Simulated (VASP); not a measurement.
TaN, 2 atoms in the cell. It takes space group Fmmm (No. 69, orthorhombic). Conventional cell: a = 4.031 Å, b = 4.358 Å, c = 4.685 Å, α = 90.00°, β = 90.00°, γ = 90.00°. Within 2.7 Å of Ta (site symmetry mmm) lie 6 N at 2.02 to 2.34 Å. Within 2.7 Å of N (site symmetry mmm) lie 6 Ta at 2.02 to 2.34 Å.  This cell differs from its parent crystal: strain +0.0750 x Voigt [1, -1, 0, 0, 0, 0].

```yaml
Program: VASP 6.6.1
Task: single point
Functional: PBEsol
Potentials_or_basis: VASP PAW PBE potentials, release 64 (Ta_pv, N)
Cutoff: 520 eV
k_mesh: 18 × 18 × 18
Occupations: gaussian, width 0.15 eV
Spin: no spin polarisation
Dipole_correction: no
Further_INCAR_settings: ALGO = Normal; EDIFF = 1e-06; NBANDS = 15
```

Potentials or basis: VASP PAW PBE potentials, release 64 (Ta_pv, N).

Launch:

```console
$ cat potpaw_PBE.64/Ta_pv/POTCAR potpaw_PBE.64/N/POTCAR > POTCAR
$ mpirun -np 1 vasp_std > vasp.out
```

Hardware: 1 thread of Intel(R) Xeon(R) Platinum 8488C (Sapphire Rapids), with other jobs on the host.

How long does it take, and how much memory?

Run time: 2.5 min on 1 thread of Intel(R) Xeon(R) Platinum 8488C (Sapphire Rapids), on a shared host, peak memory 0.37 GiB. Counts: scf iterations 13, k points 865.
